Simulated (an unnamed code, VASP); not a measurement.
**Two plane-wave programs on BeH4**

Contents of INCAR:

```
SYSTEM = BeH4
ALGO = Normal
EDIFF = 1E-6
EDIFFG = -0.04
ENCUT = 600
GGA = PE
IBRION = 2
ISIF = 3
ISMEAR = 0
LASPH = .TRUE.
LCHARG = .FALSE.
LREAL = .FALSE.
LWAVE = .FALSE.
NELM = 100
NSW = 90
PREC = Accurate
SIGMA = 0.1
```

Contents of KPOINTS:

```
k-points
0
G
  6 6 6
  0 0 0
```

POSCAR

```
BeH4
1.0
   -2.2280251600      2.2280251600      2.2280251600
    2.2280251600     -2.2280251600      2.2280251600
    2.2280251600      2.2280251600     -2.2280251600
Be H
1 4
Direct
    0.0000000000      0.0000000000      0.0000000000
    0.4893361800      0.4893361800      0.4893361800
    0.0000000000      0.0000000000      0.5106638200
    0.0000000000      0.5106638200      0.0000000000
    0.5106638200      0.0000000000      0.0000000000
```

Input for the unnamed code:

```yaml
crystal:
  lattice:
    - [-2.22802516, 2.22802516, 2.22802516]
    - [2.22802516, -2.22802516, 2.22802516]
    - [2.22802516, 2.22802516, -2.22802516]
  atoms:
    - { symbol: Be, position: [0.0, 0.0, 0.0] }
    - { symbol: H, position: [0.48933618, 0.48933618, 0.48933618] }
    - { symbol: H, position: [0.0, 0.0, 0.51066382] }
    - { symbol: H, position: [0.0, 0.51066382, 0.0] }
    - { symbol: H, position: [0.51066382, 0.0, 0.0] }
basis:
  ecutwfc: 420
kpoints:
  mp_grid: { grid: [6, 6, 6] }
hamiltonian:
  xc: pbe
scf:
  occupations: { method: gaussian, width: 0.1 }
  lower_state_search: "off"
output:
  forces: true
  stress: true
  eigenvalues: true
relax:
  adjacent_minimum: "off"
  f_tol: 0.04
  max_steps: 70
  cell: { stress_tol: 0.4 }
```

Alike in both runs: task relaxation of cell and atoms; functional PBE; k mesh 6 × 6 × 6; occupations gaussian, width 0.1 eV; no spin polarisation.

|  | VASP | unnamed code |
| --- | --- | --- |
| version | VASP 6.6.1 | unnamed code |
| potentials or method | VASP PAW PBE potentials, release 64 (Be, H), cutoff 600 eV | scalar-relativistic, plane waves, PAW |
| valence electrons in the cell | 6 | 6 |

```csv
,VASP,unnamed code,unnamed code less VASP
"gap on the k mesh at the Fermi level, each at its own relaxed structure (eV)",none,none,-
relaxed volume (Å³/atom),4.83,4.89,+0.060
relaxed cell length with the largest relative difference (Å),3.155,3.168,+0.0130
```

A gap of «none» marks a metal or a gap that the smearing closes.

Noted on VASP's run: the volume moved by over 15 %.

Run times:

- unnamed code: 4.3 s of wall time on 1 thread of an Arm Neoverse V2, started by `dft run input.yaml --threads 1 --pin off --max-ram 2048MiB --backend cpu --events-out ev --progress --plain --runs-dir out`.

Each time is that of a single run on a host shared with other jobs, which can slow it. The unnamed code's time covers its whole relaxation, of 6 steps. The unnamed code was a development build.
